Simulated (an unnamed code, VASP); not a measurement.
## HPt16 in VASP and in the unnamed code

Contents of INCAR:

```
PREC = Accurate
ENCUT = 400
EDIFF = 1E-6
ISMEAR = 0
SIGMA = 0.1
LREAL = F
LASPH = T
NELM = 120
ALGO = Normal
ISIF = 2
LWAVE = F
LCHARG = F
GGA = PE
NBANDS = 94
GGA_COMPAT = F
NELMDL = -8
```

File KPOINTS:

```
Automatic mesh
0
Gamma
  6 6 1
```

POSCAR

```
HPt16
1.0
    5.5493740200      0.0000000000      0.0000000000
    2.7746870100      4.8058988800      0.0000000000
    0.0000000000      0.0000000000     19.7965673700
Pt H
16 1
Direct
    0.0000000000      0.0000000000      0.3283397510
    0.5000000000      0.0000000000      0.3283397510
    0.0000000000      0.5000000000      0.3283397510
    0.5000000000      0.5000000000      0.3283397510
    0.1666666667      0.1666666667      0.4427799170
    0.6666666667      0.1666666667      0.4427799170
    0.1666666667      0.6666666667      0.4427799170
    0.6666666667      0.6666666667      0.4427799170
    0.8333333333      0.3333333333      0.5572200830
    0.3333333333      0.3333333333      0.5572200830
    0.8333333333      0.8333333333      0.5572200830
    0.3333333333      0.8333333333      0.5572200830
    0.0000000000      0.0000000000      0.6716602490
    0.5000000000      0.0000000000      0.6716602490
    0.0000000000      0.5000000000      0.6716602490
    0.5000000000      0.5000000000      0.6716602490
    0.0833333333      0.0833333333      0.7651107935
```

Input for the unnamed code:

```yaml
crystal:
  lattice:
    - [5.54937402, 0.0, 0.0]
    - [2.77468701, 4.80589888, 0.0]
    - [0.0, 0.0, 19.79656737]
  atoms:
    - { symbol: Pt, position: [0.0, 0.0, 0.328339751] }
    - { symbol: Pt, position: [0.5, 0.0, 0.328339751] }
    - { symbol: Pt, position: [0.0, 0.5, 0.328339751] }
    - { symbol: Pt, position: [0.5, 0.5, 0.328339751] }
    - { symbol: Pt, position: [0.1666666667, 0.1666666667, 0.442779917] }
    - { symbol: Pt, position: [0.6666666667, 0.1666666667, 0.442779917] }
    - { symbol: Pt, position: [0.1666666667, 0.6666666667, 0.442779917] }
    - { symbol: Pt, position: [0.6666666667, 0.6666666667, 0.442779917] }
    - { symbol: Pt, position: [0.8333333333, 0.3333333333, 0.557220083] }
    - { symbol: Pt, position: [0.3333333333, 0.3333333333, 0.557220083] }
    - { symbol: Pt, position: [0.8333333333, 0.8333333333, 0.557220083] }
    - { symbol: Pt, position: [0.3333333333, 0.8333333333, 0.557220083] }
    - { symbol: Pt, position: [0.0, 0.0, 0.671660249] }
    - { symbol: Pt, position: [0.5, 0.0, 0.671660249] }
    - { symbol: Pt, position: [0.0, 0.5, 0.671660249] }
    - { symbol: Pt, position: [0.5, 0.5, 0.671660249] }
    - { symbol: H, position: [0.0833333333, 0.0833333333, 0.7651107935] }
scf:
  occupations: { method: gaussian, width: 0.1 }
output:
  forces: true
  stress: false
hamiltonian:
  xc: pbe
kpoints:
  mp_grid: { grid: [6, 6, 1] }
```

Alike in both runs: task single point; functional PBE; k mesh 6 × 6 × 1; occupations gaussian, width 0.1 eV; no spin polarisation.

|  | VASP | unnamed code |
| --- | --- | --- |
| version | VASP 6.6.1 | unnamed code |
| potentials or method | VASP PAW PBE potentials, release 64 (Pt, H) | scalar-relativistic, plane waves, PAW |
| plane-wave cutoff (eV) | 400 | 420 |
| valence electrons in the cell | 161 | 289 |

The unnamed code gave:

```
rms of the force components (eV/Å) : 0.596
```

Problem. What did VASP give for the same quantities?

Solution. rms of the force components (eV/Å): 0.591.

Atom by atom the forces differ by 0.008 eV/Å (rms over components). VASP's potentials hold 161 valence electrons a cell and the unnamed code's 289, so a difference there can come from the potentials and not from the codes.

Neither program's run includes spin-orbit coupling.

How long it took:

- unnamed code: 14 s of wall time on 8 threads of an Intel Xeon Platinum 8259CL (Skylake/Cascade Lake), started by `dft run input.yaml --threads 8 --pin off --max-ram 24576MiB --backend cpu --events-out ev --progress --plain --runs-dir out`.

Each run was timed once on a host shared with other jobs, which can slow it. A time includes anything else that the run computed. The unnamed code was a development build.
